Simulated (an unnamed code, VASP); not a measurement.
One calculation of ScRu3, two programs

```
Sc Ru
1.0
     3.93844    0.00000    0.00000
     0.00000    3.93844    0.00000
     0.00000    0.00000    3.93844
Sc Ru
1 3
Direct
  0.00000 0.00000 0.00000
  0.00000 0.50000 0.50000
  0.50000 0.00000 0.50000
  0.50000 0.50000 0.00000
```

Alike in both runs: task single point; functional PBE; k mesh 7 × 7 × 7; occupations fermi-dirac, width 0.1 eV; no spin polarisation.

|  | VASP | unnamed code |
| --- | --- | --- |
| version | VASP 6.6.1 | unnamed code |
| potentials or method | VASP PAW PBE potentials, release 64 (Sc_sv, Ru_pv), cutoff 520 eV | all-electron (LAPW or listed datasets) |

```tsv
	VASP	unnamed code	unnamed code less VASP
gap on the k mesh at the Fermi level (eV)	none	none	-
pressure (GPa)	-1.3	-1.5	-0.22
```

A gap of «none» marks a metal or a gap that the smearing closes. The unnamed code ran all-electron here, and VASP with PAW potentials.
